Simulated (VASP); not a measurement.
# Sb (Pm-3m) in VASP: single point with PBE

Aim: the single point of Sb with PBE.

Program: VASP 6.6.1. These are calculated values, not measurements. Logs are shortened: lines on timing, memory, paths and dates and some standing lists are left out, and cuts for length are marked.

## Step 1: The cell of the first run

Symmetry: Pm-3m, No. 221, cubic system. The conventional cell has a = 3.110 Å, b = 3.110 Å, c = 3.110 Å, α = 90.00°, β = 90.00°, γ = 90.00°. Sb (site symmetry m-3m) has 6 Sb at 3.11 Å within 4.1 Å.

This isn't the form of Sb at room conditions, which is rhombohedral.

## Step 2: Single point, PBE, non-collinear spin, zero start, spin-orbit coupling

POSCAR reads:

```
Sb
1.0
    3.1104611990      0.0000000000      0.0000000000
    0.0000000000      3.1104611990      0.0000000000
    0.0000000000      0.0000000000      3.1104611990
Sb
1
Direct
    0.0000000000      0.0000000000      0.0000000000
```

INCAR.step1 reads:

```
SYSTEM = Sb
PREC = Accurate
ENCUT = 520
EDIFF = 1E-6
ISMEAR = 0
SIGMA = 0.1
LREAL = .False.
LASPH = .True.
NELM = 150
ALGO = Normal
ISIF = 2
LWAVE = .False.
LCHARG = .True.
LNONCOLLINEAR = .True.
MAGMOM = 0 0 0
LSORBIT = .True.
GGA_COMPAT = .False.
LORBMOM = .True.
GGA = PE
NBANDS = 16
```

KPOINTS.step1 reads:

```
regular mesh
0
Gamma
  14 14 14
  0 0 0
```

INCAR.step2 reads:

```
SYSTEM = Sb
PREC = Accurate
ENCUT = 520
EDIFF = 1E-6
ISMEAR = -5
SIGMA = 0.1
LREAL = .False.
LASPH = .True.
NELM = 150
ALGO = Normal
ISIF = 2
LWAVE = .False.
LCHARG = .False.
LNONCOLLINEAR = .True.
MAGMOM = 0 0 0
LORBIT = 10
LSORBIT = .True.
GGA_COMPAT = .False.
LORBMOM = .True.
GGA = PE
NEDOS = 1001
ICHARG = 11
```

KPOINTS.step2 reads:

```
regular mesh
0
Gamma
  21 21 21
  0 0 0
```

Potentials or basis: VASP PAW PBE potentials, release 64 (Sb).

Command:

```sh
> cat potpaw_PBE.64/Sb/POTCAR > POTCAR
> cp INCAR.step1 INCAR
> cp KPOINTS.step1 KPOINTS
> mpirun -np 1 vasp_ncl > vasp.out
> cp INCAR.step2 INCAR
> cp KPOINTS.step2 KPOINTS
> mpirun -np 1 vasp_ncl > vasp.out
```

OUTCAR:

```text
SYSTEM = Sb
   PREC = Accurate
   ENCUT = 520
   EDIFF = 1E-6
   ISMEAR = -5
   LREAL = .False.
   LASPH = .True.
   NELM = 150
   ISIF = 2
   LNONCOLLINEAR = .True.
   LORBIT = 10
   LSORBIT = .True.
   GGA = PE
   ICHARG = 11

 ion  position               nearest neighbor table
   1  0.000  0.000  0.000-

  LATTYP: Found a simple cubic cell.
 ALAT       =     3.1104611990

  Lattice vectors:

 A1 = (   3.1104611990,   0.0000000000,   0.0000000000)
 A2 = (   0.0000000000,   3.1104611990,   0.0000000000)
 A3 = (   0.0000000000,   0.0000000000,   3.1104611990)

Analysis of symmetry for initial positions (statically):
=====================================================================
 Subroutine PRICEL returns:
 Original cell was already a primitive cell.

 Routine SETGRP: Setting up the symmetry group for a
 simple cubic supercell.

 Subroutine GETGRP returns: Found 48 space group operations
 (whereof 48 operations were pure point group operations)
 out of a pool of 48 trial point group operations.

The static configuration has the point symmetry O_h .

Analysis of symmetry for dynamics (positions and initial velocities):
=====================================================================
 Subroutine PRICEL returns:
 Original cell was already a primitive cell.

 Routine SETGRP: Setting up the symmetry group for a
 simple cubic supercell.

 Subroutine GETGRP returns: Found 48 space group operations
 (whereof 48 operations were pure point group operations)
 out of a pool of 48 trial point group operations.

The dynamic configuration has the point symmetry O_h .

Analysis of structural, dynamic, and magnetic symmetry:
=====================================================================
 Subroutine PRICEL returns:
 Original cell was already a primitive cell.

 Routine SETGRP: Setting up the symmetry group for a
 simple cubic supercell.

 Subroutine GETGRP returns: Found 48 space group operations
 (whereof 48 operations were pure point group operations)
 out of a pool of 48 trial point group operations.

The overall configuration has the point symmetry O_h .

 Subroutine INISYM returns: Found 48 space group operations
 (whereof 48 operations are pure point group operations),
 and found     1 'primitive' translations

----------------------------------------------------------------------------------------

                                     Primitive cell

  volume of cell :      30.0936

  direct lattice vectors                    reciprocal lattice vectors
     3.110461199  0.000000000  0.000000000     0.321495732  0.000000000  0.000000000
     0.000000000  3.110461199  0.000000000     0.000000000  0.321495732  0.000000000
     0.000000000  0.000000000  3.110461199     0.000000000  0.000000000  0.321495732

  length of vectors
     3.110461199  3.110461199  3.110461199     0.321495732  0.321495732  0.321495732

  position of ions in fractional coordinates (direct lattice)
     0.000000000  0.000000000  0.000000000

  ion indices of the primitive-cell ions
   primitive index   ion index
                 1           1

----------------------------------------------------------------------------------------

 KPOINTS: regular mesh

Automatic generation of k-mesh.
 Grid dimensions read from file:
 generate k-points for:   21   21   21

 Generating k-lattice:

  Cartesian coordinates                     Fractional coordinates (reciprocal lattice)
     0.015309321  0.000000000  0.000000000     0.047619048  0.000000000  0.000000000
     0.000000000  0.015309321  0.000000000     0.000000000  0.047619048  0.000000000
     0.000000000  0.000000000  0.015309321     0.000000000  0.000000000  0.047619048

  Length of vectors
     0.015309321  0.015309321  0.015309321

[... 58 lines left out ...]
   NSW    =      0    number of steps for IOM
   IBRION =     -1    ionic relax: 0-MD 1-quasi-New 2-CG
   NFREE  =      0    steps in history (QN), initial steepest desc. (CG)
   ISIF   =      2    stress and relaxation
   ISYM   =      2    0-nonsym 1-usesym 2-fastsym
   POTIM  = 0.5000    time-step for ionic-motion
   TEBEG  =    0.0;   TEEND  =   0.0 temperature during run
   PSTRESS=    0.0 pullay stress
   NELECT =       5.0000    total number of electrons
   NUPDOWN=      -1.0000    fix difference up-down
   EMIN   =  10.00;   EMAX   =-10.00  energy-range for DOS
   EFERMI =   0.00;   METHOD = LEGACY
   ISMEAR =    -5;   SIGMA  =   0.10  broadening in eV -4-tet -1-fermi 0-gaus
   EFERMI_NEDOS =   21; number of points for ismear=-14 and -15
   IALGO  =     38    algorithm
   IMIX   =      4    mixing-type and parameters
     AMIX     =   0.40;   BMIX     =  1.00
     AMIX_MAG =   1.60;   BMIX_MAG =  1.00
  volume/ion in A,a.u.               =      30.09       203.08
  Fermi-wavevector in a.u.,A,eV,Ry     =   0.899995  1.700744 11.020594  0.809991
  Thomas-Fermi vector in A             =   2.022898
   LORBIT       =     10    0 simple, 1 ext, 2 COOP (PROOUT), +10 PAW based schemes
   GGA     = PE    functional components
   LHFCALC =     F    Hartree Fock is set to
   AEXX    =    0.0000 exact exchange contribution
   IVDW    =     0    specifies the selected vdW correction
   LEPSILON=     F    determine dielectric tensor
   LRPA    =     F    only Hartree local field effects (RPA)
 Fermi weights with tetrahedron method with Bloechl corrections
  energy-cutoff  :      520.00
  volume of cell :       30.09
 maximum number of plane-waves:      1680
 NGX is ok and might be reduce to    24

 number of electron       4.9999999 magnetization       0.0000000      0.0000000      0.0000000

 Free energy of the ion-electron system (eV)
  ---------------------------------------------------
  ext. energy  EPLUGINS =         0.00000000
  ---------------------------------------------------
  free energy    TOTEN  =        -4.15953261 eV

  energy without entropy =       -4.15953261  energy(sigma->0) =       -4.15953261

 E-fermi :   7.0175     XC(G=0):  -9.5811

 val. band max:        7.0546290681   @ k =   0.4762   0.2857   0.2381
 cond. band min:       6.8923147998   @ k =   0.3810   0.3333   0.3333
 fundamental gap:     -0.1623142683
 Fermi energy:         7.0174589385

 k-point     1 :       0.0000    0.0000    0.0000
  band No.  band energies     occupation
      1      -5.2835      1.00000
      2      -5.2835      1.00000
      3       9.6724      0.00000
      4       9.6724      0.00000
      5      10.5621      0.00000
      6      10.5621      0.00000
      7      10.5621      0.00000
      8      10.5621      0.00000
      9      13.9371      0.00000
     10      13.9371      0.00000
     11      13.9371      0.00000
     12      13.9371      0.00000
[... 331 lines left out ...]
 k-point    24 :       0.1905    0.0952    0.0000
  band No.  band energies     occupation
      1      -4.6401      1.00000
      2      -4.6401      1.00000
      3       6.5586      0.91496
      4       6.5586      0.91496
      5       9.2713      0.00000
      6       9.2713      0.00000
      7      10.9322      0.00000
      8      10.9322      0.00000
      9      14.7905      0.00000
     10      14.7905      0.00000
     11      16.4132      0.00000
     12      16.4132      0.00000

 [... further k-points ...]

------------------------ aborting loop because EDIFF is reached ----------------------------------------

  FORCE on cell =-STRESS in cart. coord.  units (eV):
  Direction    XX          YY          ZZ          XY          YZ          ZX
  --------------------------------------------------------------------------------------
  -------------------------------------------------------------------------------------
  Total       -0.0250628     -0.0250628     -0.0250628      0.0000000     -0.0000000      0.0000000
  in kB       -1.3343378     -1.3343378     -1.3343378      0.0000000     -0.0000000      0.0000000
  external PRESSURE =      -1.3343378 kB  Pullay stress =       0.0000000 kB

 VOLUME and BASIS-vectors are now :
 -----------------------------------------------------------------------------
  energy-cutoff  :      520.00
  volume of cell :       30.09
      direct lattice vectors                 reciprocal lattice vectors
     3.110461199  0.000000000  0.000000000     0.321495732  0.000000000  0.000000000
     0.000000000  3.110461199  0.000000000     0.000000000  0.321495732  0.000000000
     0.000000000  0.000000000  3.110461199     0.000000000  0.000000000  0.321495732

 POSITION                                       TOTAL-FORCE (eV/Angst)
 -----------------------------------------------------------------------------------
      0.00000      0.00000      0.00000         0.000000      0.000000      0.000000
 -----------------------------------------------------------------------------------
    total drift:                               -0.000000      0.000000      0.000000

  FREE ENERGIE OF THE ION-ELECTRON SYSTEM (eV)
  ---------------------------------------------------
  free  energy   TOTEN  =        -4.1595326127 eV

  energy  without entropy=       -4.1595326127  energy(sigma->0) =       -4.15953261

 orbital moment (x)

 # of ion     p       d       tot
 ----------------------------------------
  1        -0.000   0.000  -0.000
 ----------------------------------------
           -0.000   0.000  -0.000

 orbital moment (y)

 # of ion     p       d       tot
 ----------------------------------------
  1        -0.000  -0.000  -0.000
 ----------------------------------------
           -0.000  -0.000  -0.000

 orbital moment (z)

 # of ion     p       d       tot
 ----------------------------------------
  1         0.000   0.000   0.000
 ----------------------------------------
            0.000   0.000   0.000

 Spin-Orbit-Coupling matrix elements

 Ion:    1  E_soc:     -0.1390587
 l=   1
     0.0000000    -0.0230705    -0.0230705
    -0.0230705     0.0000000    -0.0230705
    -0.0230705    -0.0230705     0.0000000
 l=   2
     0.0000000    -0.0000151     0.0000000    -0.0000151    -0.0000908
    -0.0000151     0.0000000    -0.0000681    -0.0000151    -0.0000227
     0.0000000    -0.0000681     0.0000000    -0.0000681     0.0000000
    -0.0000151    -0.0000151    -0.0000681     0.0000000    -0.0000227
    -0.0000908    -0.0000227     0.0000000    -0.0000227     0.0000000
 l=   3
     0.0000000     0.0000000     0.0000000     0.0000000     0.0000000     0.0000000     0.0000000
     0.0000000     0.0000000     0.0000000     0.0000000     0.0000000     0.0000000     0.0000000
     0.0000000     0.0000000     0.0000000     0.0000000     0.0000000     0.0000000     0.0000000
     0.0000000     0.0000000     0.0000000     0.0000000     0.0000000     0.0000000     0.0000000
     0.0000000     0.0000000     0.0000000     0.0000000     0.0000000     0.0000000     0.0000000
     0.0000000     0.0000000     0.0000000     0.0000000     0.0000000     0.0000000     0.0000000
     0.0000000     0.0000000     0.0000000     0.0000000     0.0000000     0.0000000     0.0000000

 total charge

# of ion       s       p       d       tot
------------------------------------------
    1        1.213   1.119   0.035   2.367

 magnetization (x)

# of ion       s       p       d       tot
------------------------------------------
    1       -0.000  -0.000  -0.000  -0.000

 magnetization (y)

# of ion       s       p       d       tot
------------------------------------------
    1       -0.000  -0.000  -0.000  -0.000

 magnetization (z)

# of ion       s       p       d       tot
------------------------------------------
    1       -0.000  -0.000  -0.000  -0.000
```

Run time: 99 s. Hardware: 1 thread of Intel Xeon Platinum 8259CL at 2.50GHz (Skylake/Cascade Lake), shared host; peak memory 0.29 GiB.

Results:

| Quantity | Value |
| --- | --- |
| Net moment | 0.00 μB per cell |
| Valence electrons inside the program's atomic spheres | Sb 2.37 |

Moments on the atoms (μB; x, y, z):
```
Sb  0.00 0.00 0.00
```
